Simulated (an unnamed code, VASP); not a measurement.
**CrC5 in VASP and in the unnamed code**

```
Cr C
1.0
     4.68590    0.00000    0.00000
    -2.34295    4.05811    0.00000
     0.00000    0.00000    3.01671
Cr C
1 5
Direct
  0.00000 0.00000 0.00000
  0.33333 0.66667 0.00000
  0.38988 0.00000 0.00000
  0.66667 0.33333 0.00000
  0.61012 0.61012 0.00000
  0.00000 0.38988 0.00000
```

Alike in both runs: task single point; functional r2SCAN; k mesh 12 × 12 × 10; occupations gaussian, width 0.1 eV; no spin polarisation.

|  | VASP | unnamed code |
| --- | --- | --- |
| version | VASP 6.6.1 | unnamed code |
| potentials or method | VASP PAW PBE potentials, release 64 (Cr_pv, C) | scalar-relativistic, plane waves, PAW |
| plane-wave cutoff (eV) | 660 | 500 |
| valence electrons in the cell | 32 | 34 |

VASP gave:

```
gap on the k mesh at the Fermi level (eV)                     : none
pressure (GPa)                                                : -3.3
traceless stress, the component that is largest in VASP (GPa) : 1.72
rms of the force components (eV/Å)                            : 0.031
```

**Question.** What did the unnamed code give for the same quantities?

**Answer.** gap on the k mesh at the Fermi level (eV): none; pressure (GPa): -3.8; traceless stress, the component that is largest in VASP (GPa): 2.53; rms of the force components (eV/Å): 0.058.

VASP's potentials were made for PBE, not for r2SCAN. Atom by atom the forces differ by 0.027 eV/Å (rms over components). A gap of «none» marks a metal or a gap that the smearing closes. VASP's potentials hold 32 valence electrons a cell and the unnamed code's 34, so a difference there can come from the potentials and not from the codes.

Run times:

|  | VASP | unnamed code |
| --- | --- | --- |
| wall time | not given | 16 s |
| run on | 1 core | 1 thread |
| processor | virtual AMD Turin | Intel Xeon 6975P-C (Granite Rapids) |
| launch command | `mpirun -np 1 vasp_std > vasp.out` | `dft run input.yaml --threads 1 --pin off --max-ram 2560MiB --backend cpu --events-out ev --progress --plain --runs-dir out` |

Each time is that of a single run on a host shared with other jobs, which can slow it. A time includes anything else that the run computed. The unnamed code was a development build.
